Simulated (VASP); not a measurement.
Set up this calculation in VASP 6.6.1, as the native input.

- Task: single point
- Functional: PBE
- Potentials or basis: VASP PAW PBE potentials, release 64 (Mg, C)
- Cutoff: 600 eV
- k mesh: 7 × 7 × 4
- Occupations: methfessel-paxton, width 0.02 eV
- Spin: no spin polarisation
- Dipole correction: no
- Further INCAR settings: ALGO = Normal; EDIFF = 1e-06; NBANDS = 12

The structure of MgC2 lies in POSCAR:

```
MgC2
1.0
    2.6533943558      0.0000000000      0.0000000000
   -1.3266971779      2.2979069184      0.0000000000
    0.0000000000      0.0000000000      4.1118635823
Mg C
1 2
Direct
    0.0000000000      0.0000000000      0.0000000000
    0.3333333333      0.6666666667      0.4388793092
    0.6666666667      0.3333333333      0.5611206908
```

One way to write it, as run:

INCAR

```
SYSTEM = MgC2
PREC = Accurate ; ENCUT = 600
EDIFF = 1E-6 ; ISMEAR = 1
SIGMA = 0.02 ; LREAL = .False.
LASPH = .True. ; NELM = 120
ALGO = Normal ; ISIF = 2
LWAVE = .False. ; LCHARG = .False.
GGA = PE ; NBANDS = 12
GGA_COMPAT = .False.
```

KPOINTS

```
regular mesh
0
Gamma
  7 7 4
  0 0 0
```

Potentials or basis: VASP PAW PBE potentials, release 64 (Mg, C).

Command:

```sh
$ cat potpaw_PBE.64/Mg/POTCAR potpaw_PBE.64/C/POTCAR > POTCAR
$ mpirun -np 1 vasp_std > vasp.out
```

It gave:

```
Pressure               : -0.3 GPa
Largest force          : 0.048 eV/Å
Band gap on the k mesh : 0.25 eV (least direct gap 0.56 eV)
```

Wall time 5.5 s on 1 thread of Intel Xeon 8481C, with other jobs on the host, peak memory 0.16 GiB.
